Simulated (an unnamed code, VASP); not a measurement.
One calculation of HRh6, two programs

File INCAR:

```
SYSTEM = HRh6
  PREC = Accurate
  ENCUT = 520
  EDIFF = 1E-6
  ISMEAR = 0
  SIGMA = 0.1
  LREAL = .FALSE.
  LASPH = .TRUE.
  NELM = 100
  ALGO = Normal
  ISIF = 2
  LWAVE = .FALSE.
  LCHARG = .FALSE.
  LDIPOL = .TRUE.
  IDIPOL = 3
  DIPOL = 0.5 0.5 0.297
  GGA = PE
  NBANDS = 104
```

The input KPOINTS:

```
Automatic mesh
0
G
  6 6 1
  0 0 0
```

POSCAR

```
HRh6
1.0
    5.4165863251      0.0000000000      0.0000000000
   -2.7082931626      4.6909013593      0.0000000000
    0.0000000000      0.0000000000     22.2966119230
Rh H
12 2
Direct
    0.3333333333      0.1666666667      0.1793994538
    0.3333333333      0.6666666667      0.1793994538
    0.8333333333      0.1666666667      0.1793994538
    0.8333333333      0.6666666667      0.1793994538
    0.1666666667      0.3333333333      0.2757769167
    0.1666666667      0.8333333333      0.2757769167
    0.6666666667      0.3333333333      0.2757769167
    0.6666666667      0.8333333333      0.2757769167
    0.0000000000      0.0000000000      0.3721019118
    0.0000000000      0.5000000000      0.3721019118
    0.5000000000      0.0000000000      0.3721019118
    0.5000000000      0.5000000000      0.3721019118
    0.2100290039      0.4200580078      0.4209882629
    0.2899709961      0.5799419922      0.4209882629
```

Input for the unnamed code:

```yaml
crystal:
  lattice:
    - [5.4165863251, 0.0, 0.0]
    - [-2.7082931626, 4.6909013593, 0.0]
    - [0.0, 0.0, 22.296611923]
  atoms:
    - { symbol: Rh, position: [0.3333333333, 0.1666666667, 0.1793994538] }
    - { symbol: Rh, position: [0.3333333333, 0.6666666667, 0.1793994538] }
    - { symbol: Rh, position: [0.8333333333, 0.1666666667, 0.1793994538] }
    - { symbol: Rh, position: [0.8333333333, 0.6666666667, 0.1793994538] }
    - { symbol: Rh, position: [0.1666666667, 0.3333333333, 0.2757769167] }
    - { symbol: Rh, position: [0.1666666667, 0.8333333333, 0.2757769167] }
    - { symbol: Rh, position: [0.6666666667, 0.3333333333, 0.2757769167] }
    - { symbol: Rh, position: [0.6666666667, 0.8333333333, 0.2757769167] }
    - { symbol: Rh, position: [0.0, 0.0, 0.3721019118] }
    - { symbol: Rh, position: [0.0, 0.5, 0.3721019118] }
    - { symbol: Rh, position: [0.5, 0.0, 0.3721019118] }
    - { symbol: Rh, position: [0.5, 0.5, 0.3721019118] }
    - { symbol: H, position: [0.2100290039, 0.4200580078, 0.4209882629] }
    - { symbol: H, position: [0.2899709961, 0.5799419922, 0.4209882629] }
basis:
  ecutwfc: 420
kpoints:
  mp_grid: { grid: [6, 6, 1] }
hamiltonian:
  xc: pbe
  pseudopotentials: { kind: paw, paw: { folder: soft_1 } }
scf:
  occupations: { method: gaussian, width: 0.1 }
output:
  forces: true
  eigenvalues: true
efield:
  axis: 3
  dipole_correction: true
  ramp_width: 0.04
```

Alike in both runs: task single point; functional PBE; k mesh 6 × 6 × 1; occupations gaussian, width 0.1 eV; no spin polarisation.

```csv
,VASP,unnamed code
version,VASP 6.6.1,unnamed code
potentials or method,"VASP PAW PBE potentials, release 64 (Rh_pv, H)","scalar-relativistic, plane waves, PAW"
plane-wave cutoff (eV),520,420
valence electrons in the cell,182,206
```

```csv
,VASP,unnamed code,unnamed code less VASP
gap on the k mesh at the Fermi level (eV),none,none,-
rms of the force components (eV/Å),1.076,1.075,-0.0010
```

Atom by atom the forces differ by 0.008 eV/Å (rms over components). A gap of «none» marks a metal or a gap that the smearing closes. VASP's potentials hold 182 valence electrons a cell and the unnamed code's 206, so a difference there can come from the potentials and not from the codes.

Cost of the runs:

- unnamed code: 47 s of wall time on 4 threads of an Arm Neoverse N1, started by `dft run input.yaml --threads 4 --pin off --max-ram 12288MiB --backend cpu --events-out ev --progress --plain --runs-dir out`.

Each time is that of a single run on a shared host, so it is rough. A time includes anything else that the run computed. The unnamed code was a development build. These times show the scale of the cost.
